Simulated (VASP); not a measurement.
# InCoB3 (Cmcm) in VASP: a series of runs

InCoB3 is run at these levels: PBE, RPBE, LDA; tasks: single point.

Everything below comes from runs of VASP 6.6.1. Logs are shortened: lines on timing, memory, paths and dates and some standing lists are left out, and cuts for length are marked.

### 1 The cell of the first run

The structure is orthorhombic, space group Cmcm (No. 63). Conventional cell: a = 3.324 Å, b = 19.192 Å, c = 3.259 Å, α = 90.00°, β = 90.00°, γ = 90.00°. Within 2.6 Å of Co (site symmetry m2m) lie 7 B at 1.94 to 2.40 Å. B (site symmetry m2m) has 2 B at 1.68 Å and 2 Co at 1.94 Å within 2.2 Å. Within 2.2 Å of B (site symmetry m2m) lie 2 B at 1.68 Å. Within 2.5 Å of B (site symmetry m2m) lie 3 B at 1.89 to 2.46 Å and 6 In at 2.50 Å. Within 3.4 Å of In (site symmetry m2m) lie 12 B at 2.50 to 2.80 Å and 2 Co at 3.03 Å and 6 In at 3.21 to 3.32 Å.

### 2 Single point, PBE

INCAR reads:

```
SYSTEM = InCoB3
PREC = Accurate ; ENCUT = 520
EDIFF = 1E-7 ; ISMEAR = 0
SIGMA = 0.0536 ; LREAL = .False.
LASPH = .True. ; NELM = 60
ALGO = Normal ; ISIF = 2
LWAVE = .False. ; LCHARG = .False.
GGA = PE ; NBANDS = 42
```

KPOINTS reads:

```
regular mesh
0
Gamma
  6 6 6
  0 0 0
```

POSCAR reads:

```
InCoB3
1.0
    3.3244960000      0.0000000000      0.0000000000
    1.6622480000     -9.5962020000      0.0000000000
    0.0000000000      0.0000000000     -3.2588810000
Co B In
2 6 2
Direct
    0.2050000000      0.5900000000      0.7500000000
    0.7950000000      0.4100000000      0.2500000000
    0.6530000000      0.6940000000      0.7500000000
    0.3470000000      0.3060000000      0.2500000000
    0.3260000000      0.3480000000      0.7500000000
    0.6740000000      0.6520000000      0.2500000000
    0.5250000000      0.9500000000      0.7500000000
    0.4750000000      0.0500000000      0.2500000000
    0.9280000000      0.1440000000      0.7500000000
    0.0720000000      0.8560000000      0.2500000000
```

Potentials or basis: VASP PAW PBE potentials, release 64 (Co, B, In_d).

Launch:

```
$ cat potpaw_PBE.64/Co/POTCAR potpaw_PBE.64/B/POTCAR potpaw_PBE.64/In_d/POTCAR > POTCAR
$ mpirun -np 1 vasp_std > vasp.out
```

OUTCAR:

```text
SYSTEM = InCoB3
   PREC = Accurate
   ENCUT = 520
   EDIFF = 1E-7
   ISMEAR = 0
   LREAL = .False.
   LASPH = .True.
   NELM = 60
   ISIF = 2
   GGA = PE

 ion  position               nearest neighbor table
   1  0.205  0.590  0.750-   3 1.94   3 1.94   5 2.32   6 2.40   6 2.40   6 2.40   6 2.40   2 2.90
                             2 2.90   2 2.90   2 2.90  10 3.03  10 3.03
   2  0.795  0.410  0.250-   4 1.94   4 1.94   6 2.32   5 2.40   5 2.40   5 2.40   5 2.40   1 2.90
                             1 2.90   1 2.90   1 2.90   9 3.03   9 3.03
   3  0.653  0.694  0.750-   6 1.68   6 1.68   1 1.94   1 1.94  10 2.80  10 2.80  10 2.80  10 2.80

   4  0.347  0.306  0.250-   5 1.68   5 1.68   2 1.94   2 1.94   9 2.80   9 2.80   9 2.80   9 2.80

   5  0.326  0.348  0.750-   4 1.68   4 1.68   1 2.32   2 2.40   2 2.40   2 2.40   2 2.40   9 2.57
                             9 2.57
   6  0.674  0.652  0.250-   3 1.68   3 1.68   2 2.32   1 2.40   1 2.40   1 2.40   1 2.40  10 2.57
                            10 2.57
   7  0.525  0.950  0.750-   8 1.89   8 1.89   9 2.50   9 2.50  10 2.50  10 2.50  10 2.50  10 2.50

   8  0.475  0.050  0.250-   7 1.89   7 1.89  10 2.50  10 2.50   9 2.50   9 2.50   9 2.50   9 2.50

   9  0.928  0.144  0.750-   7 2.50   7 2.50   8 2.50   8 2.50   8 2.50   8 2.50   5 2.57   5 2.57
                             4 2.80   4 2.80   4 2.80   4 2.80   2 3.03   2 3.03  10 3.21  10 3.21
  10  0.072  0.856  0.250-   8 2.50   8 2.50   7 2.50   7 2.50   7 2.50   7 2.50   6 2.57   6 2.57
                             3 2.80   3 2.80   3 2.80   3 2.80   1 3.03   1 3.03   9 3.21   9 3.21

  LATTYP: Found a base centered orthorhombic cell.
 ALAT       =     3.3244960000
 B/A-ratio  =     5.7730266482
 C/A-ratio  =     0.9802631737

  Lattice vectors:

 A1 = (   1.6622480000,   9.5962020000,   0.0000000000)
 A2 = (   1.6622480000,  -9.5962020000,   0.0000000000)
 A3 = (   0.0000000000,   0.0000000000,  -3.2588810000)

Analysis of symmetry for initial positions (statically):
=====================================================================
 Subroutine PRICEL returns:
 Original cell was already a primitive cell.

 Routine SETGRP: Setting up the symmetry group for a
 base centered orthorhombic supercell.

 Subroutine GETGRP returns: Found  8 space group operations
 (whereof  4 operations were pure point group operations)
 out of a pool of  8 trial point group operations.

The static configuration has the point symmetry C_2h.
 The point group associated with its full space group is D_2h.

Analysis of symmetry for dynamics (positions and initial velocities):
=====================================================================
 Subroutine PRICEL returns:
 Original cell was already a primitive cell.

 Routine SETGRP: Setting up the symmetry group for a
 base centered orthorhombic supercell.

 Subroutine GETGRP returns: Found  8 space group operations
 (whereof  4 operations were pure point group operations)
 out of a pool of  8 trial point group operations.

The dynamic configuration has the point symmetry C_2h.
 The point group associated with its full space group is D_2h.

 Subroutine INISYM returns: Found  8 space group operations
 (whereof  4 operations are pure point group operations),
 and found     1 'primitive' translations

----------------------------------------------------------------------------------------

                                     Primitive cell

  volume of cell :     103.9666

  direct lattice vectors                    reciprocal lattice vectors
     3.324496000  0.000000000  0.000000000     0.300797474  0.052103947  0.000000000
     1.662248000 -9.596202000  0.000000000     0.000000000 -0.104207894  0.000000000
     0.000000000  0.000000000 -3.258881000     0.000000000  0.000000000 -0.306853794

  length of vectors
     3.324496000  9.739104745  3.258881000     0.305276828  0.104207894  0.306853794

  position of ions in fractional coordinates (direct lattice)
     0.205000000  0.590000000  0.750000000
     0.795000000  0.410000000  0.250000000
     0.653000000  0.694000000  0.750000000
     0.347000000  0.306000000  0.250000000
     0.326000000  0.348000000  0.750000000
     0.674000000  0.652000000  0.250000000
     0.525000000  0.950000000  0.750000000
     0.475000000  0.050000000  0.250000000
     0.928000000  0.144000000  0.750000000
     0.072000000  0.856000000  0.250000000

  ion indices of the primitive-cell ions
   primitive index   ion index
                 1           1
                 2           2
                 3           3
                 4           4
                 5           5
                 6           6
                 7           7
                 8           8
                 9           9
                10          10

----------------------------------------------------------------------------------------

 KPOINTS: regular mesh

Automatic generation of k-mesh.
 Grid dimensions read from file:
 generate k-points for:    6    6    6

 Generating k-lattice:

  Cartesian coordinates                     Fractional coordinates (reciprocal lattice)
     0.050132912  0.008683991  0.000000000     0.166666667  0.000000000  0.000000000
     0.000000000 -0.017367982  0.000000000     0.000000000  0.166666667  0.000000000
     0.000000000  0.000000000 -0.051142299     0.000000000  0.000000000  0.166666667

  Length of vectors
     0.050879471  0.017367982  0.051142299

  Shift w.r.t. Gamma in fractional coordinates (k-lattice)
     0.000000000  0.000000000  0.000000000

 Subroutine IBZKPT returns following result:
 ===========================================

 Found     52 irreducible k-points:

 Following reciprocal coordinates:
            Coordinates               Weight
  0.000000  0.000000  0.000000      1.000000
  0.166667  0.000000  0.000000      4.000000
  0.333333 -0.000000  0.000000      4.000000
  0.500000 -0.000000  0.000000      2.000000
  0.000000  0.166667  0.000000      2.000000
  0.333333  0.166667  0.000000      2.000000
[... 16 lines left out ...]
  0.000000  0.333333  0.166667      4.000000
 -0.333333  0.333333  0.166667      4.000000
 [... further k-points ...]
   k-points           NKPTS =     52   k-points in BZ     NKDIM =     52   number of bands    NBANDS=     42
   number of dos      NEDOS =    301   number of ions     NIONS =     10
   total plane-waves  NPLWV =  48384
   dimension x,y,z NGX =    28 NGY =   72 NGZ =   24
   dimension x,y,z NGXF=    56 NGYF=  144 NGZF=   48
   ions per type =               2   6   2
   NGX,Y,Z   is equivalent  to a cutoff of  14.00, 12.29, 12.24 a.u.
   NGXF,Y,Z  is equivalent  to a cutoff of  28.00, 24.58, 24.49 a.u.
 SYSTEM =  InCoB3
   PREC   = accura    normal or accurate (medium, high low for compatibility)
   ISTART =      0    job   : 0-new  1-cont  2-samecut
   ICHARG =      2    charge: 1-file 2-atom 10-const
   ISPIN  =      1    spin polarized calculation?
   LNONCOLLINEAR =      F non collinear calculations
   LSORBIT =      F    spin-orbit coupling
   LASPH  =      T    aspherical Exc in radial PAW
   ENCUT  =  520.0 eV  38.22 Ry    6.18 a.u.   6.18 18.11  6.06*2*pi/ulx,y,z
   NELM   =     60;   NELMIN=  2; NELMDL= -5     # of ELM steps
   EDIFF  = 0.1E-06   stopping-criterion for ELM
   LREAL  =      F    real-space projection
   EDIFFG = 0.1E-05   stopping-criterion for IOM
   NSW    =      0    number of steps for IOM
   IBRION =     -1    ionic relax: 0-MD 1-quasi-New 2-CG
   NFREE  =      0    steps in history (QN), initial steepest desc. (CG)
   ISIF   =      2    stress and relaxation
   ISYM   =      2    0-nonsym 1-usesym 2-fastsym
   POTIM  = 0.5000    time-step for ionic-motion
   TEBEG  =    0.0;   TEEND  =   0.0 temperature during run
   PSTRESS=    0.0 pullay stress
   NELECT =      62.0000    total number of electrons
   NUPDOWN=      -1.0000    fix difference up-down
   EMIN   =  10.00;   EMAX   =-10.00  energy-range for DOS
   EFERMI =   0.00;   METHOD = LEGACY
   ISMEAR =     0;   SIGMA  =   0.05  broadening in eV -4-tet -1-fermi 0-gaus
   EFERMI_NEDOS =   21; number of points for ismear=-14 and -15
   IALGO  =     38    algorithm
   IMIX   =      4    mixing-type and parameters
     AMIX     =   0.40;   BMIX     =  1.00
     AMIX_MAG =   1.60;   BMIX_MAG =  1.00
  volume/ion in A,a.u.               =      10.40        70.16
  Fermi-wavevector in a.u.,A,eV,Ry     =   1.377973  2.603992 25.834887  1.898811
  Thomas-Fermi vector in A             =   2.503078
   LORBIT       =      0    0 simple, 1 ext, 2 COOP (PROOUT), +10 PAW based schemes
   GGA     = PE    functional components
   LHFCALC =     F    Hartree Fock is set to
   AEXX    =    0.0000 exact exchange contribution
   IVDW    =     0    specifies the selected vdW correction
   LEPSILON=     F    determine dielectric tensor
   LRPA    =     F    only Hartree local field effects (RPA)
 non-spin polarized calculation
 Gauss-broadening in eV      SIGMA  =   0.05
  energy-cutoff  :      520.00
  volume of cell :      103.97
 maximum number of plane-waves:      2824
 NGX is ok and might be reduce to    28
   NGX = 13   NGY = 37   NGZ = 13

 number of electron      62.0000001 magnetization

 Free energy of the ion-electron system (eV)
  ---------------------------------------------------
  ext. energy  EPLUGINS =         0.00000000
  ---------------------------------------------------
  free energy    TOTEN  =       -53.05578874 eV

  energy without entropy =      -53.04643799  energy(sigma->0) =      -53.05111336

 E-fermi :   9.2217     XC(G=0): -12.1740

 val. band max:        9.2151313408   @ k =  -0.1667   0.1667   0.0000
 cond. band min:       9.2220238795   @ k =   0.3333  -0.0000   0.3333
 fundamental gap:      0.0068925388
 Fermi energy:         9.2216977214

 k-point     1 :       0.0000    0.0000    0.0000
  band No.  band energies     occupation
      1      -6.0892      2.00000
      2      -6.0835      2.00000
      3      -5.9167      2.00000
      4      -5.9076      2.00000
      5      -5.8629      2.00000
      6      -5.8143      2.00000
[... 34 lines left out ...]
     41      13.8330      0.00000
     42      15.2293      0.00000
[... 994 lines left out ...]
      2      -5.9641      2.00000
      3      -5.9214      2.00000
      4      -5.8329      2.00000
      5      -5.8020      2.00000
      6      -5.7964      2.00000
[... 34 lines left out ...]
     41      14.5393      0.00000
     42      15.2930      0.00000

 [... further k-points ...]
[... 5 lines left out ...]
  --------------------------------------------------------------------------------------
  -------------------------------------------------------------------------------------
  Total        9.9261310      3.1707242     -8.8467216      0.0000000      0.0000000      0.0000000
  in kB      152.9666960     48.8624624   -136.3324524      0.0000000      0.0000000      0.0000000
  external PRESSURE =      21.8322353 kB  Pullay stress =       0.0000000 kB

 VOLUME and BASIS-vectors are now :
 -----------------------------------------------------------------------------
  energy-cutoff  :      520.00
  volume of cell :      103.97
      direct lattice vectors                 reciprocal lattice vectors
     3.324496000  0.000000000  0.000000000     0.300797474  0.052103947  0.000000000
     1.662248000 -9.596202000  0.000000000     0.000000000 -0.104207894  0.000000000
     0.000000000  0.000000000 -3.258881000     0.000000000  0.000000000 -0.306853794

 POSITION                                       TOTAL-FORCE (eV/Angst)
 -----------------------------------------------------------------------------------
      1.66225     -5.66176     -2.44416        -0.000000      1.977965     -0.000000
      3.32450     -3.93444     -0.81472         0.000000     -1.977965      0.000000
      3.32450     -6.65976     -2.44416         0.000000     -1.257766      0.000000
      1.66225     -2.93644     -0.81472         0.000000      1.257766     -0.000000
      1.66225     -3.33948     -2.44416        -0.000000     -1.898255     -0.000000
      3.32450     -6.25672     -0.81472         0.000000      1.898255      0.000000
      3.32450     -9.11639     -2.44416         0.000000     -1.448873      0.000000
      1.66225     -0.47981     -0.81472         0.000000      1.448873     -0.000000
      3.32450     -1.38185     -2.44416        -0.000000     -1.493037     -0.000000
      1.66225     -8.21435     -0.81472         0.000000      1.493037      0.000000
 -----------------------------------------------------------------------------------
    total drift:                                0.000000     -0.000000      0.000000

  FREE ENERGIE OF THE ION-ELECTRON SYSTEM (eV)
  ---------------------------------------------------
  free  energy   TOTEN  =       -53.0557887351 eV

  energy  without entropy=      -53.0464379913  energy(sigma->0) =      -53.05111336
```

It took 3.7 min on 1 thread of AMD EPYC 9R45 (Zen 5), shared host; peak memory 0.3 GiB.

What came out:

```yaml
Free_energy: -53.0558 eV
Pressure: 2.2 GPa
Largest_force: 1.978 eV/Å
Band_gap_on_the_k_mesh: zero (bands 31 and 32 overlap by 1.37 eV)
```

Forces on the atoms (eV/Å):
```
Co   0.000  1.978  0.000
Co   0.000 -1.978  0.000
B    0.000 -1.258  0.000
B    0.000  1.258  0.000
B    0.000 -1.898  0.000
B    0.000  1.898  0.000
B    0.000 -1.449  0.000
B    0.000  1.449  0.000
In   0.000 -1.493  0.000
In   0.000  1.493  0.000
```

Levels at points of the mesh, in eV from the Fermi level:
| k point | band 28 | band 29 | band 30 | band 31 | band 32 | band 33 | band 34 | band 35 |
| --- | --- | --- | --- | --- | --- | --- | --- | --- |
| (0.00, 0.00, 0.00) | -0.87 | -0.55 | 0.07 | 0.27 | 1.48 | 1.69 | 2.00 | 2.28 |
| (0.50, 0.00, 0.00) | -0.94 | -0.93 | -0.77 | -0.12 | 0.31 | 0.32 | 1.69 | 2.89 |
| (0.00, 0.50, 0.00) | -0.87 | -0.53 | -0.28 | 0.09 | 1.25 | 1.83 | 2.00 | 2.75 |
| (0.00, 0.00, 0.50) | -0.69 | -0.30 | -0.30 | 1.01 | 1.01 | 2.77 | 2.77 | 3.06 |
| (0.50, 0.00, 0.50) | -1.82 | -1.15 | -1.15 | -0.28 | -0.28 | 0.29 | 0.29 | 1.26 |
| (0.00, 0.50, 0.50) | -0.55 | -0.08 | -0.08 | 1.03 | 1.03 | 1.63 | 1.63 | 3.20 |

Caveat: the stress differs along the axes, from -14 to 15 GPa; spin-orbit coupling is left out, which moves the levels of the heavy elements; the run has no spin polarisation; forces of over 1 eV/Å act on the atoms, so gaps and moduli don't describe the material at rest.

### 3 Single point, PBE

INCAR reads:

```
PREC = Accurate
ENCUT = 520
EDIFF = 1E-6
ISMEAR = 0
SIGMA = 0.0536
LREAL = False
LASPH = True
NELM = 100
ALGO = Normal
ISIF = 2
LWAVE = False
LCHARG = False
GGA = PE
NBANDS = 42
```

KPOINTS reads:

```
regular mesh
0
Gamma
  6 6 6
```

POSCAR is that of step 2.

Potentials or basis: VASP PAW PBE potentials, release 64 (Co, B, In_d).

Launch:

```
$ cat potpaw_PBE.64/Co/POTCAR potpaw_PBE.64/B/POTCAR potpaw_PBE.64/In_d/POTCAR > POTCAR
$ mpirun -np 1 vasp_std > vasp.out
```

Wall time 3.4 min (1 thread of AMD EPYC 9R45 (Zen 5), shared host); peak memory 0.3 GiB.

It converged, with:

```
Free energy            : -53.0558 eV
Pressure               : 2.2 GPa
Largest force          : 1.978 eV/Å
Band gap on the k mesh : zero (bands 31 and 32 overlap by 1.37 eV)
```

Forces on the atoms (eV/Å):
```
Co   0.000  1.978  0.000
Co   0.000 -1.978  0.000
B    0.000 -1.258  0.000
B    0.000  1.258  0.000
B    0.000 -1.898  0.000
B    0.000  1.898  0.000
B    0.000 -1.449  0.000
B    0.000  1.449  0.000
In   0.000 -1.493  0.000
In   0.000  1.493  0.000
```

Stress tensor (GPa, compression positive):
```
 15.33   0.00   0.00
  0.00   4.92   0.00
  0.00   0.00 -13.60
```

Levels at points of the mesh, in eV from the Fermi level:
| k point | band 27 | band 28 | band 29 | band 30 | band 31 | band 32 | band 33 | band 34 | band 35 | band 36 |
| --- | --- | --- | --- | --- | --- | --- | --- | --- | --- | --- |
| (0.00, 0.00, 0.00) | -1.01 | -0.87 | -0.55 | 0.07 | 0.27 | 1.48 | 1.69 | 2.00 | 2.28 | 3.26 |
| (0.50, 0.00, 0.00) | -1.39 | -0.94 | -0.93 | -0.77 | -0.12 | 0.31 | 0.32 | 1.69 | 2.89 | 3.12 |
| (0.00, 0.50, 0.00) | -1.01 | -0.87 | -0.53 | -0.28 | 0.09 | 1.25 | 1.83 | 2.00 | 2.75 | 3.54 |
| (0.00, 0.00, 0.50) | -0.69 | -0.69 | -0.30 | -0.30 | 1.01 | 1.01 | 2.77 | 2.77 | 3.06 | 3.06 |
| (0.50, 0.00, 0.50) | -1.82 | -1.82 | -1.15 | -1.15 | -0.28 | -0.28 | 0.29 | 0.29 | 1.26 | 1.26 |
| (0.00, 0.50, 0.50) | -0.55 | -0.55 | -0.08 | -0.08 | 1.03 | 1.03 | 1.63 | 1.63 | 3.20 | 3.20 |

Caveat: the stress differs along the axes, from -14 to 15 GPa; spin-orbit coupling is left out, which moves the levels of the heavy elements; the run has no spin polarisation; forces of over 1 eV/Å act on the atoms, so gaps and moduli don't describe the material at rest.

(Part 1 of 2 ends here.)
